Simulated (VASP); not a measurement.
Crystal: Mg5SiN2.

```
Mg Si N
1.0
     2.01500   -5.29000    0.00000
     2.01500    5.29000    0.00000
     0.00000    0.00000   10.82000
Mg Si N
10 2 4
Cartesian
  2.0150 -4.7822 9.5541
  2.0150 -4.7822 6.6759
  2.0150 -1.9890 10.0626
  2.0150 -1.9890 6.1674
  2.0150 4.7822 4.1441
  2.0150 4.7822 1.2659
  2.0150 1.9890 4.6526
  2.0150 1.9890 0.7574
  2.0150 2.7508 8.1150
  2.0150 -2.7508 2.7050
  2.0150 -3.2798 8.1150
  2.0150 3.2798 2.7050
  2.0150 3.8617 10.1708
  2.0150 3.8617 6.0592
  2.0150 -3.8617 4.7608
  2.0150 -3.8617 0.6492
```

- Program: VASP 6.6.1
- Task: relaxation of cell and atoms
- Functional: PBE
- Potentials or basis: VASP PAW PBE potentials, release 64 (Mg, Si, N)
- Cutoff: 600 eV
- k mesh: 3 × 3 × 1
- Occupations: gaussian, width 0.15 eV
- Spin: no spin polarisation

At the start: pressure 27.6 GPa; volume 14.42 Å³/atom.

Task: How do energy, volume and symmetry change on relaxing?

Result: Over 21 steps the energy falls by 570.7 meV/atom and the volume is 17.59 Å³/atom (+22.0 %); space group Cmcm (No. 63, to 0.1 Å) before and after.

The path:
| step | energy change (eV) | largest force (eV/Å) | pressure (GPa) | volume (Å³) |
| --- | --- | --- | --- | --- |
| 1 | 0.0000 | 5.3476 | 27.59 | 230.67 |
| 2 | -6.2015 | 1.6103 | -4.43 | 323.83 |
| 3 | -6.8091 | 1.6368 | 0.24 | 295.01 |
| 4 | -7.3326 | 1.1557 | -1.13 | 298.96 |
| 5 | -7.5023 | 0.7622 | -2.14 | 302.95 |
| 6 | -7.9074 | 0.5209 | -0.65 | 294.97 |
| 7 | -8.0805 | 0.4024 | 1.37 | 286.22 |
| 8 | -8.2543 | 0.3553 | -0.09 | 290.96 |
| 9 | -8.2812 | 0.6001 | -0.94 | 294.17 |
| 10 | -8.4046 | 0.5067 | -0.87 | 293.27 |
| 11 | -8.5674 | 0.7388 | -0.87 | 291.31 |
| 12 | -8.8547 | 0.8400 | -1.12 | 286.06 |
| 13 | -8.8431 | 0.8953 | -1.05 | 287.87 |
| 14 | -8.8617 | 0.8704 | -1.09 | 286.97 |
| 15 | -8.9816 | 0.6322 | -0.71 | 283.51 |
| 16 | -9.0040 | 0.4846 | -0.44 | 281.26 |
| 17 | -9.0619 | 0.4397 | -0.13 | 280.62 |
| 18 | -9.1010 | 0.3660 | 0.43 | 279.48 |
| 19 | -9.1169 | 0.2581 | 0.04 | 280.86 |
| 20 | -9.1239 | 0.1172 | -0.43 | 282.59 |
| 21 | -9.1319 | 0.0668 | -0.12 | 281.44 |

Final structure:
```yaml
crystal:
  lattice:
    - [1.84954, -5.63827, 0.00000]
    - [1.84954, 5.63827, 0.00000]
    - [0.00000, 0.00000, 13.49435]
  atoms:
    - { symbol: Mg, position: [0.96598, 0.03402, 0.90717] }
    - { symbol: Mg, position: [0.96598, 0.03402, 0.59283] }
    - { symbol: Mg, position: [0.70821, 0.29179, 0.93301] }
    - { symbol: Mg, position: [0.70821, 0.29179, 0.56699] }
    - { symbol: Mg, position: [0.03402, 0.96598, 0.40717] }
    - { symbol: Mg, position: [0.03402, 0.96598, 0.09283] }
    - { symbol: Mg, position: [0.29179, 0.70821, 0.43301] }
    - { symbol: Mg, position: [0.29179, 0.70821, 0.06699] }
    - { symbol: Mg, position: [0.15805, 0.84195, 0.75000] }
    - { symbol: Mg, position: [0.84195, 0.15805, 0.25000] }
    - { symbol: Si, position: [0.83453, 0.16547, 0.75000] }
    - { symbol: Si, position: [0.16547, 0.83453, 0.25000] }
    - { symbol: N, position: [0.13577, 0.86423, 0.96249] }
    - { symbol: N, position: [0.13577, 0.86423, 0.53751] }
    - { symbol: N, position: [0.86423, 0.13577, 0.46249] }
    - { symbol: N, position: [0.86423, 0.13577, 0.03751] }
```

Caveat: the k points lie up to 0.60 Å⁻¹ apart in the final cell, too coarse for converged energies and pressures of a metal; the volume moved by over 15 % at a fixed basis, so the end points are rough; the relaxation stopped at a loose force limit of 0.08 eV/Å, so its end isn't a converged minimum.

Timing: the PBE cell relaxation behind this (16 atoms in its input) took 49 min (wall time) on one MPI rank of Intel Xeon 8259CL. Launch command: `mpirun -np 1 vasp_std > vasp.out`. The host was shared with other jobs.
